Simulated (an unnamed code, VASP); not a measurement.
# Two plane-wave programs on NaTe3As

```
Na Te As
1.0
     5.55680    0.00000    0.00000
     0.00000    5.55680    0.00000
     0.00000    0.00000    5.55680
Na Te As
1 3 1
Direct
  0.00000 0.00000 0.00000
  0.00000 0.50000 0.50000
  0.50000 0.00000 0.50000
  0.50000 0.50000 0.00000
  0.50000 0.50000 0.50000
```

Alike in both runs: functional PBE; k mesh 8 × 8 × 8; occupations gaussian, width 0.1 eV; no spin polarisation.

The unnamed code relaxed the structure, and its values are those at the end. VASP's run is a single point on that final structure, the one shown.

|  | VASP | unnamed code |
| --- | --- | --- |
| version | VASP 6.6.1 | unnamed code |
| potentials or method | VASP PAW PBE potentials, release 64 (Na_pv, Te, As) | scalar-relativistic, plane waves, PAW |
| plane-wave cutoff (eV) | 520 | 420 |
| valence electrons in the cell | 30 | 72 |

```csv
,VASP,unnamed code,unnamed code less VASP
gap on the k mesh at the Fermi level (eV),none,none,-
pressure (GPa),0.0,0.0,0.00
```

A gap of «none» marks a metal or a gap that the smearing closes. VASP's potentials hold 30 valence electrons a cell and the unnamed code's 72, so a difference there can come from the potentials and not from the codes.

Neither program's run includes spin-orbit coupling.

How long it took:

|  | unnamed code | VASP |
| --- | --- | --- |
| wall time | 42 s | not given |
| run on | 1 thread | 1 core |
| processor | Arm Neoverse V2 | Intel Xeon 8259CL |
| launch command | `dft run input.yaml --threads 1 --pin off --max-ram 2560MiB --backend cpu --events-out ev --progress --plain --runs-dir out` | `mpirun -np 1 vasp_std > vasp.out` |

Each time is that of a single run on a shared host, so it is rough. The unnamed code's time covers its whole relaxation, of 3 steps. The unnamed code was a development build. These times show the scale of the cost.
